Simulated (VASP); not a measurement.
Input of a VASP 6.6.1 run:

The input INCAR:

```
SYSTEM = GaP
ALGO = Normal
EDIFF = 1E-6
ENCUT = 500
GGA_COMPAT = .False.
ISIF = 2
ISMEAR = 0
LASPH = .True.
LCHARG = .False.
LREAL = .False.
LWAVE = .False.
NBANDS = 16
NELM = 120
PREC = Accurate
SIGMA = 0.1
```

The input KPOINTS:

```
k-points
0
Gamma
  6 6 6
  0 0 0
```

File POSCAR:

```
GaP
1.0
    0.0000000000      2.7252500000      2.7252500000
    2.7252500000      0.0000000000      2.7252500000
    2.7252500000      2.7252500000      0.0000000000
Ga P
1 1
Direct
    0.0000000000      0.0000000000      0.0000000000
    0.7500000000      0.7500000000      0.7500000000
```

Potentials or basis: VASP PAW LDA potentials, release 64 (Ga_d, P).

Command:

```bash
$ cat potpaw_LDA.64/Ga_d/POTCAR potpaw_LDA.64/P/POTCAR > POTCAR
$ mpirun -np 1 vasp_std > vasp.out
```

Estimate the pressure.

-2.7 GPa.

Estimate the band gap on the k mesh.

1.49 eV (least direct gap 1.63 eV).

A k mesh can miss the band edges. A hybrid or GW would open this gap; LDA tends to underestimate it.

The LDA single point behind this (2 atoms in its input) took 9.2 s (wall time) on one MPI rank of Intel Xeon 8259CL. The host was shared, so the time is rough.
